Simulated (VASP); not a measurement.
Input of a VASP 6.6.1 run:

INCAR

```
SYSTEM = MgO
PREC     = Accurate       ! precision mode
ENCUT    = 520            ! plane-wave cutoff, eV
EDIFF    = 1E-6           ! SCF threshold, eV
ISMEAR   = -1             ! smearing method
SIGMA    = 0.05           ! smearing width, eV
LREAL    = Auto         
LASPH    = .TRUE.         ! aspherical terms in the spheres
NELM     = 60             ! most SCF steps
ALGO     = Normal         ! electronic algorithm
ISIF     = 2              ! what is computed and relaxed
LWAVE    = .FALSE.        ! write WAVECAR
LCHARG   = .FALSE.        ! write CHGCAR
GGA      = PE             ! functional
NBANDS   = 46             ! bands
```

Contents of KPOINTS:

```
Automatic mesh
0
G
  2 2 2
  0 0 0
```

The input POSCAR:

```
MgO
1.0
    0.0000000000      4.4041000000      4.4041000000
    4.4041000000      0.0000000000      4.4041000000
    4.4041000000      4.4041000000      0.0000000000
Mg O
8 8
Direct
   -0.0382938625      0.0018959606      0.0552326241
   -0.0022024931      0.0184827774      0.4934492859
    0.0333893417      0.5146000318     -0.0253513771
    0.0083104380      0.4566199678      0.5051202289
    0.5326740991     -0.0105696964      0.0084126155
    0.5129084262     -0.0271338071      0.5297109512
    0.5056084103      0.5280193456      0.0082990849
    0.4640902795      0.5082082605      0.5215140437
    0.2334642719      0.2833496060      0.2420244772
    0.2252446584      0.2608024341      0.7909220953
    0.2302400036      0.7673985604      0.2372561931
    0.1948525238      0.8216321155      0.7833268999
    0.7235757590      0.3082809201      0.2364841852
    0.7132898890      0.2614609114      0.7778206671
    0.6993256284      0.7645148839      0.3120274290
    0.7558184419      0.7422628914      0.7972798075
```

Potentials or basis: VASP PAW PBE potentials, release 64 (Mg, O).

Run with:

```bash
$ cat potpaw_PBE.64/Mg/POTCAR potpaw_PBE.64/O/POTCAR > POTCAR
$ mpirun -np 1 vasp_std > vasp.out
```

**Question.** Estimate the largest force.

**Answer.** 2.625 eV/Å.

**Question.** Estimate the band gap on the k mesh.

**Answer.** 3.18 eV.

Stress tensor (GPa, compression positive):
```
 -3.14   0.96   0.22
  0.96  -8.97   0.28
  0.22   0.28 -10.33
```

Caveat: the k points lie up to 0.62 Å⁻¹ apart; the atoms stand as in a frame of molecular dynamics; forces of over 1 eV/Å act on the atoms, so gaps and moduli don't describe the material at rest.

The PBE single point behind this (16 atoms in its input) took 66 s of wall time on one MPI rank of AMD EPYC 9R45 (Zen 5). The host was shared with other jobs.
